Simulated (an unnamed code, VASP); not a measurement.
**Two plane-wave programs on SnO**

INCAR

```
SYSTEM = SnO
PREC = Accurate ; ENCUT = 520
EDIFF = 1E-6 ; ISMEAR = 0
SIGMA = 0.1 ; LREAL = .False.
LASPH = .True. ; NELM = 60
ALGO = Normal ; ISIF = 2
LWAVE = .False. ; LCHARG = .False.
GGA = PE ; NBANDS = 50
```

Contents of KPOINTS:

```
regular mesh
0
Gamma
  8 8 4
  0 0 0
```

POSCAR

```
SnO
1.0
    2.5000000000     -2.8600000000      0.0000000000
    2.5000000000      2.8600000000      0.0000000000
    0.0000000000      0.0000000000     11.1200000000
Sn O
4 4
Direct
    0.0000000000      0.0000000000      0.0000000000
    0.0000000000      0.0000000000      0.5000000000
    0.5590000000      0.4410000000      0.2540000000
    0.4410000000      0.5590000000      0.7540000000
    0.9300000000      0.4300000000      0.3800000000
    0.0700000000      0.5700000000      0.8800000000
    0.5700000000      0.0700000000      0.3800000000
    0.4300000000      0.9300000000      0.8800000000
```

Input for the unnamed code:

```yaml
crystal:
  lattice:
    - [2.5, -2.86, 0.0]
    - [2.5, 2.86, 0.0]
    - [0.0, 0.0, 11.12]
  atoms:
    - { symbol: Sn, position: [0.0, 0.0, 0.0] }
    - { symbol: Sn, position: [0.0, 0.0, 0.5] }
    - { symbol: Sn, position: [0.559, 0.441, 0.254] }
    - { symbol: Sn, position: [0.441, 0.559, 0.754] }
    - { symbol: O, position: [0.93, 0.43, 0.38] }
    - { symbol: O, position: [0.07, 0.57, 0.88] }
    - { symbol: O, position: [0.57, 0.07, 0.38] }
    - { symbol: O, position: [0.43, 0.93, 0.88] }
basis:
  ecutwfc: 420
kpoints:
  mp_grid: { grid: [8, 8, 4] }
hamiltonian:
  xc: pbe
scf:
  occupations: { method: gaussian, width: 0.1 }
output:
  forces: true
  stress: true
  eigenvalues: true
```

Alike in both runs: task single point; functional PBE; k mesh 8 × 8 × 4; occupations gaussian, width 0.1 eV; no spin polarisation.

```csv
,VASP,unnamed code
version,VASP 6.6.1,unnamed code
potentials or method,"VASP PAW PBE potentials, release 64 (Sn_d, O)","scalar-relativistic, plane waves, PAW"
plane-wave cutoff (eV),520,420
valence electrons in the cell,80,80
```

VASP gave:

- gap on the k mesh at the Fermi level (eV): none
- pressure (GPa): 10.2
- traceless stress, the component that is largest in VASP (GPa): 20.54
- rms of the force components (eV/Å): 3.730

Q: What did the unnamed code give for the same quantities?

A: gap on the k mesh at the Fermi level (eV): none; pressure (GPa): 10.0; traceless stress, the component that is largest in VASP (GPa): 20.64; rms of the force components (eV/Å): 3.707.

Atom by atom the forces differ by 0.044 eV/Å (rms over components). A gap of «none» marks a metal or a gap that the smearing closes. With one functional, cell and mesh, what is left measures potentials, basis and numerics.

Run times:

|  | unnamed code | VASP |
| --- | --- | --- |
| wall time | 29 s | not given |
| run on | 2 threads | 1 core |
| processor | Intel Xeon at 2.5 GHz (Skylake/Cascade Lake) | Intel Xeon 6975P-C (Granite Rapids) |
| launch command | `dft run input.yaml --threads 2 --pin off --max-ram 5120MiB --backend cpu --events-out ev --progress --plain --runs-dir out` | `mpirun -np 1 vasp_std > vasp.out` |

Each run was timed once on a shared host, so it is rough. A time includes anything else that the run computed. The unnamed code was a development build. These times show the scale of the cost.
